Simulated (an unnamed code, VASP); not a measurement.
**GaSb: VASP beside the unnamed code**

```
Ga Sb
1.0
     0.00000    3.12720    3.12720
     3.12720    0.00000    3.12720
     3.12720    3.12720    0.00000
Ga Sb
1 1
Direct
  0.00000 0.00000 0.00000
  0.25000 0.25000 0.25000
```

Change from the starting cell: hydrostatic strain +2.0%.

Alike in both runs: task single point; functional HSE06; k mesh 6 × 6 × 6; occupations fermi-dirac, width 0.02 eV; no spin polarisation.

|  | VASP | unnamed code |
| --- | --- | --- |
| version | VASP 6.6.1 | unnamed code |
| potentials or method | VASP PAW PBE potentials, release 64 (Ga_d, Sb) | plane waves, PAW |
| plane-wave cutoff (eV) | 520 | 420 |
| valence electrons in the cell | 18 | 28 |

```csv
,VASP,unnamed code,unnamed code less VASP
pressure (GPa),-3.1,-2.6,+0.43
```

VASP's potentials hold 18 valence electrons a cell and the unnamed code's 28, so a difference there can come from the potentials and not from the codes. The unnamed code's warnings: stress exchange threshold loose, stress scf threshold loose.

Neither program's run includes spin-orbit coupling.

How long it took:

- unnamed code: 47 s of wall time on 1 NVIDIA H100 GPU, with 2 threads of an AMD EPYC 7R13 (Zen 3).

Each time is that of a single run on a shared host, so it is rough. A time includes anything else that the run computed. The unnamed code was a development build. These times show the scale of the cost.
